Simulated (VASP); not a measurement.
# CsSnBr3 (Pm-3m) in VASP: notebook

CsSnBr3 is run at these levels: PBEsol; tasks: single point, relaxation of cell and atoms.

Everything below comes from runs of VASP 6.6.1. Logs are shortened: lines on timing, memory, paths and dates and some standing lists are left out, and cuts for length are marked.

### 1 The cell of the first run

It takes space group Pm-3m (No. 221, cubic). The conventional cell has a = 5.764 Å, b = 5.764 Å, c = 5.764 Å, α = 90.00°, β = 90.00°, γ = 90.00°. Cs (site symmetry m-3m) has 12 Br at 4.08 Å and 8 Sn at 4.99 Å within 5.3 Å. Sn (site symmetry m-3m) has 6 Br at 2.88 Å within 3.8 Å. Br (site symmetry 4/mmm) has 2 Sn at 2.88 Å within 3.8 Å.

### 2 Single point, PBEsol

INCAR

```
PREC = Accurate
ENCUT = 500
EDIFF = 1E-6
ISMEAR = 0
SIGMA = 0.01
LREAL = F
LASPH = T
NELM = 120
ALGO = Normal
ISIF = 2
LWAVE = F
LCHARG = F
GGA = PS
NBANDS = 30
GGA_COMPAT = F
```

KPOINTS

```
regular mesh
0
Gamma
  6 6 6
```

POSCAR

```
CsSnBr3
1.0
    5.7643818407      0.0000000000      0.0000000000
    0.0000000000      5.7643818407      0.0000000000
    0.0000000000      0.0000000000      5.7643818407
Cs Sn Br
1 1 3
Direct
    0.5000000000      0.5000000000      0.5000000000
    0.0000000000      0.0000000000      0.0000000000
    0.5000000000      0.0000000000      0.0000000000
    0.0000000000      0.5000000000      0.0000000000
    0.0000000000      0.0000000000      0.5000000000
```

Potentials or basis: VASP PAW PBE potentials, release 64 (Cs_sv, Sn_d, Br).

Launch:

```console
$ cat potpaw_PBE.64/Cs_sv/POTCAR potpaw_PBE.64/Sn_d/POTCAR potpaw_PBE.64/Br/POTCAR > POTCAR
$ mpirun -np 1 vasp_std > vasp.out
```

OUTCAR:

```text
PREC = Accurate
   ENCUT = 500
   EDIFF = 1E-6
   ISMEAR = 0
   LREAL = F
   LASPH = T
   NELM = 120
   ISIF = 2
   GGA = PS

 ion  position               nearest neighbor table
   1  0.500  0.500  0.500-
   2  0.000  0.000  0.000-   3 2.88   4 2.88   5 2.88   5 2.88   4 2.88   3 2.88
   3  0.500  0.000  0.000-   2 2.88   2 2.88
   4  0.000  0.500  0.000-   2 2.88   2 2.88
   5  0.000  0.000  0.500-   2 2.88   2 2.88

  LATTYP: Found a simple cubic cell.
 ALAT       =     5.7643818407

  Lattice vectors:

 A1 = (   5.7643818407,   0.0000000000,   0.0000000000)
 A2 = (   0.0000000000,   5.7643818407,   0.0000000000)
 A3 = (   0.0000000000,   0.0000000000,   5.7643818407)

Analysis of symmetry for initial positions (statically):
=====================================================================
 Subroutine PRICEL returns:
 Original cell was already a primitive cell.

 Routine SETGRP: Setting up the symmetry group for a
 simple cubic supercell.

 Subroutine GETGRP returns: Found 48 space group operations
 (whereof 48 operations were pure point group operations)
 out of a pool of 48 trial point group operations.

The static configuration has the point symmetry O_h .

Analysis of symmetry for dynamics (positions and initial velocities):
=====================================================================
 Subroutine PRICEL returns:
 Original cell was already a primitive cell.

 Routine SETGRP: Setting up the symmetry group for a
 simple cubic supercell.

 Subroutine GETGRP returns: Found 48 space group operations
 (whereof 48 operations were pure point group operations)
 out of a pool of 48 trial point group operations.

The dynamic configuration has the point symmetry O_h .

 Subroutine INISYM returns: Found 48 space group operations
 (whereof 48 operations are pure point group operations),
 and found     1 'primitive' translations

----------------------------------------------------------------------------------------

                                     Primitive cell

  volume of cell :     191.5394

  direct lattice vectors                    reciprocal lattice vectors
     5.764381841  0.000000000  0.000000000     0.173479139  0.000000000  0.000000000
     0.000000000  5.764381841  0.000000000     0.000000000  0.173479139  0.000000000
     0.000000000  0.000000000  5.764381841     0.000000000  0.000000000  0.173479139

  length of vectors
     5.764381841  5.764381841  5.764381841     0.173479139  0.173479139  0.173479139

  position of ions in fractional coordinates (direct lattice)
     0.500000000  0.500000000  0.500000000
     0.000000000  0.000000000  0.000000000
     0.500000000  0.000000000  0.000000000
     0.000000000  0.500000000  0.000000000
     0.000000000  0.000000000  0.500000000

  ion indices of the primitive-cell ions
   primitive index   ion index
                 1           1
                 2           2
                 3           3
                 4           4
                 5           5

----------------------------------------------------------------------------------------

 KPOINTS: regular mesh

Automatic generation of k-mesh.
 Grid dimensions read from file:
 generate k-points for:    6    6    6

 Generating k-lattice:

  Cartesian coordinates                     Fractional coordinates (reciprocal lattice)
     0.028913190  0.000000000  0.000000000     0.166666667  0.000000000  0.000000000
     0.000000000  0.028913190  0.000000000     0.000000000  0.166666667  0.000000000
     0.000000000  0.000000000  0.028913190     0.000000000  0.000000000  0.166666667

  Length of vectors
     0.028913190  0.028913190  0.028913190

  Shift w.r.t. Gamma in fractional coordinates (k-lattice)
     0.000000000  0.000000000  0.000000000

 Subroutine IBZKPT returns following result:
 ===========================================

 Found     20 irreducible k-points:

 Following reciprocal coordinates:
            Coordinates               Weight
  0.000000  0.000000  0.000000      1.000000
  0.166667  0.000000  0.000000      6.000000
  0.333333  0.000000  0.000000      6.000000
  0.500000  0.000000  0.000000      3.000000
  0.166667  0.166667  0.000000     12.000000
  0.333333  0.166667  0.000000     24.000000
[... 12 lines left out ...]
  0.500000  0.500000  0.333333      6.000000
  0.500000  0.500000  0.500000      1.000000
   k-points           NKPTS =     20   k-points in BZ     NKDIM =     20   number of bands    NBANDS=     30
   number of dos      NEDOS =    301   number of ions     NIONS =      5
   total plane-waves  NPLWV =  74088
   dimension x,y,z NGX =    42 NGY =   42 NGZ =   42
   dimension x,y,z NGXF=    84 NGYF=   84 NGZF=   84
   ions per type =               1   1   3
   NGX,Y,Z   is equivalent  to a cutoff of  12.11, 12.11, 12.11 a.u.
   NGXF,Y,Z  is equivalent  to a cutoff of  24.23, 24.23, 24.23 a.u.
 SYSTEM =  unknown system
   PREC   = accura    normal or accurate (medium, high low for compatibility)
   ISTART =      0    job   : 0-new  1-cont  2-samecut
   ICHARG =      2    charge: 1-file 2-atom 10-const
   ISPIN  =      1    spin polarized calculation?
   LNONCOLLINEAR =      F non collinear calculations
   LSORBIT =      F    spin-orbit coupling
   LASPH  =      T    aspherical Exc in radial PAW
   ENCUT  =  500.0 eV  36.75 Ry    6.06 a.u.  10.51 10.51 10.51*2*pi/ulx,y,z
   NELM   =    120;   NELMIN=  2; NELMDL= -5     # of ELM steps
   EDIFF  = 0.1E-05   stopping-criterion for ELM
   LREAL  =      F    real-space projection
   EDIFFG = 0.1E-04   stopping-criterion for IOM
   NSW    =      0    number of steps for IOM
   IBRION =     -1    ionic relax: 0-MD 1-quasi-New 2-CG
   NFREE  =      0    steps in history (QN), initial steepest desc. (CG)
   ISIF   =      2    stress and relaxation
   ISYM   =      2    0-nonsym 1-usesym 2-fastsym
   POTIM  = 0.5000    time-step for ionic-motion
   TEBEG  =    0.0;   TEEND  =   0.0 temperature during run
   PSTRESS=    0.0 pullay stress
   NELECT =      44.0000    total number of electrons
   NUPDOWN=      -1.0000    fix difference up-down
   EMIN   =  10.00;   EMAX   =-10.00  energy-range for DOS
   EFERMI =   0.00;   METHOD = LEGACY
   ISMEAR =     0;   SIGMA  =   0.01  broadening in eV -4-tet -1-fermi 0-gaus
   EFERMI_NEDOS =   21; number of points for ismear=-14 and -15
   IALGO  =     38    algorithm
   IMIX   =      4    mixing-type and parameters
     AMIX     =   0.40;   BMIX     =  1.00
     AMIX_MAG =   1.60;   BMIX_MAG =  1.00
  volume/ion in A,a.u.               =      38.31       258.51
  Fermi-wavevector in a.u.,A,eV,Ry     =   1.002628  1.894691 13.677421  1.005262
  Thomas-Fermi vector in A             =   2.135127
   LORBIT       =      0    0 simple, 1 ext, 2 COOP (PROOUT), +10 PAW based schemes
   GGA     = PS    functional components
   LHFCALC =     F    Hartree Fock is set to
   AEXX    =    0.0000 exact exchange contribution
   IVDW    =     0    specifies the selected vdW correction
   LEPSILON=     F    determine dielectric tensor
   LRPA    =     F    only Hartree local field effects (RPA)
 non-spin polarized calculation
 Gauss-broadening in eV      SIGMA  =   0.01
  energy-cutoff  :      500.00
  volume of cell :      191.54
 maximum number of plane-waves:      4945
   NGX = 21   NGY = 21   NGZ = 21

 number of electron      44.0000000 magnetization

 Free energy of the ion-electron system (eV)
  ---------------------------------------------------
  ext. energy  EPLUGINS =         0.00000000
  ---------------------------------------------------
  free energy    TOTEN  =       -16.80772205 eV

  energy without entropy =      -16.80772205  energy(sigma->0) =      -16.80772205

 E-fermi :   2.6127     XC(G=0):  -8.0056

 val. band max:        2.5599167980   @ k =   0.5000   0.5000   0.5000
 cond. band min:       2.7710327664   @ k =   0.5000   0.5000   0.5000
 fundamental gap:      0.2111159684
 Fermi energy:         2.6127147345

 k-point     1 :       0.0000    0.0000    0.0000
  band No.  band energies     occupation
      1     -19.8911      2.00000
      2     -19.6977      2.00000
      3     -19.6977      2.00000
      4     -19.6599      2.00000
      5     -19.6599      2.00000
      6     -19.6599      2.00000
[... 22 lines left out ...]
     29       7.4755      0.00000
     30       7.4755      0.00000

 k-point     2 :       0.1667    0.0000    0.0000
  band No.  band energies     occupation
      1     -19.8906      2.00000
      2     -19.6976      2.00000
      3     -19.6957      2.00000
      4     -19.6600      2.00000
      5     -19.6600      2.00000
      6     -19.6599      2.00000
[... 22 lines left out ...]
     29       6.5271      0.00000
     30       7.4168      0.00000

 k-point     3 :       0.3333    0.0000    0.0000
  band No.  band energies     occupation
      1     -19.8898      2.00000
      2     -19.6976      2.00000
      3     -19.6917      2.00000
      4     -19.6601      2.00000
      5     -19.6601      2.00000
      6     -19.6599      2.00000
[... 22 lines left out ...]
     29       6.6968      0.00000
     30       7.5479      0.00000

 k-point     4 :       0.5000    0.0000    0.0000
  band No.  band energies     occupation
      1     -19.8895      2.00000
      2     -19.6976      2.00000
      3     -19.6897      2.00000
      4     -19.6602      2.00000
      5     -19.6602      2.00000
      6     -19.6599      2.00000
[... 22 lines left out ...]
     29       6.8493      0.00000
     30       7.3286      0.00000

 k-point     5 :       0.1667    0.1667    0.0000
  band No.  band energies     occupation
      1     -19.8903      2.00000
      2     -19.6966      2.00000
      3     -19.6947      2.00000
      4     -19.6601      2.00000
      5     -19.6600      2.00000
      6     -19.6600      2.00000
[... 22 lines left out ...]
     29       6.4387      0.00000
     30       6.9963      0.00000
[... 394 lines left out ...]
     29       7.2162      0.00000
     30       7.6852      0.00000

 k-point    18 :       0.5000    0.3333    0.3333
  band No.  band energies     occupation
      1     -19.8876      2.00000
      2     -19.6886      2.00000
      3     -19.6866      2.00000
      4     -19.6604      2.00000
      5     -19.6604      2.00000
      6     -19.6603      2.00000
[... 22 lines left out ...]
     29       6.9120      0.00000
     30       7.5177      0.00000

 k-point    19 :       0.5000    0.5000    0.3333
  band No.  band energies     occupation
      1     -19.8873      2.00000
      2     -19.6876      2.00000
      3     -19.6856      2.00000
      4     -19.6604      2.00000
      5     -19.6604      2.00000
      6     -19.6604      2.00000
[... 22 lines left out ...]
     29       6.7399      0.00000
     30       7.6958      0.00000

 k-point    20 :       0.5000    0.5000    0.5000
  band No.  band energies     occupation
      1     -19.8870      2.00000
      2     -19.6856      2.00000
      3     -19.6856      2.00000
      4     -19.6605      2.00000
      5     -19.6605      2.00000
      6     -19.6605      2.00000
[... 22 lines left out ...]
     29       6.6053      0.00000
     30       7.9599      0.00000

------------------------ aborting loop because EDIFF is reached ----------------------------------------

  FORCE on cell =-STRESS in cart. coord.  units (eV):
  Direction    XX          YY          ZZ          XY          YZ          ZX
  --------------------------------------------------------------------------------------
  -------------------------------------------------------------------------------------
  Total        0.0178225      0.0178225      0.0178225      0.0000000      0.0000000     -0.0000000
  in kB        0.1490805      0.1490805      0.1490805      0.0000000      0.0000000     -0.0000000
  external PRESSURE =       0.1490805 kB  Pullay stress =       0.0000000 kB

 VOLUME and BASIS-vectors are now :
 -----------------------------------------------------------------------------
  energy-cutoff  :      500.00
  volume of cell :      191.54
      direct lattice vectors                 reciprocal lattice vectors
     5.764381841  0.000000000  0.000000000     0.173479139  0.000000000  0.000000000
     0.000000000  5.764381841  0.000000000     0.000000000  0.173479139  0.000000000
     0.000000000  0.000000000  5.764381841     0.000000000  0.000000000  0.173479139

 POSITION                                       TOTAL-FORCE (eV/Angst)
 -----------------------------------------------------------------------------------
      2.88219      2.88219      2.88219         0.000000      0.000000      0.000000
      0.00000      0.00000      0.00000         0.000000      0.000000      0.000000
      2.88219      0.00000      0.00000         0.000000      0.000000      0.000000
      0.00000      2.88219      0.00000         0.000000      0.000000      0.000000
      0.00000      0.00000      2.88219         0.000000      0.000000      0.000000
 -----------------------------------------------------------------------------------
    total drift:                                0.000000      0.000000     -0.000000

  FREE ENERGIE OF THE ION-ELECTRON SYSTEM (eV)
  ---------------------------------------------------
  free  energy   TOTEN  =       -16.8077220483 eV

  energy  without entropy=      -16.8077220483  energy(sigma->0) =      -16.80772205
```

Run time: 63 s. Hardware: 1 thread of AMD EPYC 9R45 (Zen 5), shared host; peak memory 0.28 GiB.

What came out:

```yaml
Free_energy: -16.8077 eV
Pressure: 0.0 GPa
Band_gap_on_the_k_mesh: 0.21 eV, direct
```

Caveat: the PAW data sets were made with another functional, which shifts forces and pressure a little; spin-orbit coupling is left out, which moves the levels of the heavy elements. A k mesh can miss the band edges.

### 3 Relaxation of cell and atoms, PBEsol

This run uses another cell than the first one, of 39.22 Å³/atom, 1.024 times its volume.

INCAR

```
  ALGO = Normal
  EDIFF = 1E-7
  EDIFFG = -0.005
  ENCUT = 500
  GGA = PS
  GGA_COMPAT = False
  IBRION = 2
  ISIF = 3
  ISMEAR = 0
  LASPH = True
  LCHARG = False
  LREAL = False
  LWAVE = False
  NELM = 120
  NELMIN = 4
  NSW = 80
  PREC = Accurate
  SIGMA = 0.01
```

KPOINTS

```
k-points
0
Gamma
  6 6 6
```

Edit POSCAR of step 2 so:

```diff
@@ -2,5 +2,5 @@
 1.0
-    5.7643818407      0.0000000000      0.0000000000
-    0.0000000000      5.7643818407      0.0000000000
-    0.0000000000      0.0000000000      5.7643818407
+    5.8100000000      0.0000000000      0.0000000000
+    0.0000000000      5.8100000000      0.0000000000
+    0.0000000000      0.0000000000      5.8100000000
 Cs Sn Br
```

Potentials or basis: VASP PAW PBE potentials, release 64 (Cs_sv, Sn_d, Br).

Launch:

```console
$ cat potpaw_PBE.64/Cs_sv/POTCAR potpaw_PBE.64/Sn_d/POTCAR potpaw_PBE.64/Br/POTCAR > POTCAR
$ mpirun -np 1 vasp_std > vasp.out
```

It took 2.4 min on 1 thread of AMD EPYC 9R45 (Zen 5), shared host; peak memory 0.3 GiB.

Results (log left out):

* Free energy: -16.8083 eV
* Relaxed volume: 38.33 Å³/atom
* Relaxed cell: a = 5.766 Å, b = 5.766 Å, c = 5.766 Å, α = 90.00°, β = 90.00°, γ = 90.00°
* Space group after relaxing (to 0.05 Å): Pm-3m (No. 221)
* Energy gained by relaxing: 1.4 meV/atom
* Ionic steps: 3
* Pressure after relaxing: 0.0 GPa
* Band gap on the k mesh: 0.21 eV, direct

Step by step:
| step | energy change (eV) | largest force (eV/Å) | pressure (GPa) | volume (Å³) |
| --- | --- | --- | --- | --- |
| 1 | 0.0000 | 0.0000 | -0.49 | 196.12 |
| 2 | -0.0064 | 0.0000 | -0.12 | 192.72 |
| 3 | -0.0068 | 0.0000 | 0.01 | 191.67 |

Final structure:
```cif
data_structure
_symmetry_space_group_name_H-M 'P 1'
_symmetry_Int_Tables_number 1
_cell_length_a 5.7657
_cell_length_b 5.7657
_cell_length_c 5.7657
_cell_angle_alpha 90.000
_cell_angle_beta 90.000
_cell_angle_gamma 90.000
_cell_volume 191.67
loop_
_atom_site_label
_atom_site_type_symbol
_atom_site_fract_x
_atom_site_fract_y
_atom_site_fract_z
_atom_site_occupancy
Cs1 Cs 0.50000 0.50000 0.50000 1
Sn1 Sn 0.00000 0.00000 0.00000 1
Br1 Br 0.50000 0.00000 0.00000 1
Br2 Br 0.00000 0.50000 0.00000 1
Br3 Br 0.00000 0.00000 0.50000 1
```

Levels at points of the mesh, in eV from the valence-band top:
```
           k point  band 18  band 19  band 20  band 21  band 22  band 23  band 24  band 25  band 26
(0.00, 0.00, 0.00)    -3.31    -3.31    -3.16    -3.16    -3.16     1.88     2.90     2.90     3.55
(0.50, 0.00, 0.00)    -3.50    -3.47    -3.30    -3.30    -2.15     1.29     3.39     3.99     4.03
(0.50, 0.50, 0.00)    -3.60    -3.60    -3.60    -2.78    -1.05     0.80     0.80     3.79     4.11
(0.50, 0.50, 0.50)    -3.59    -2.77    -2.77    -2.77     0.00     0.21     0.21     0.21     3.38
```

Caveat: the PAW data sets were made with another functional, which shifts forces and pressure a little; spin-orbit coupling is left out, which moves the levels of the heavy elements. A k mesh can miss the band edges.
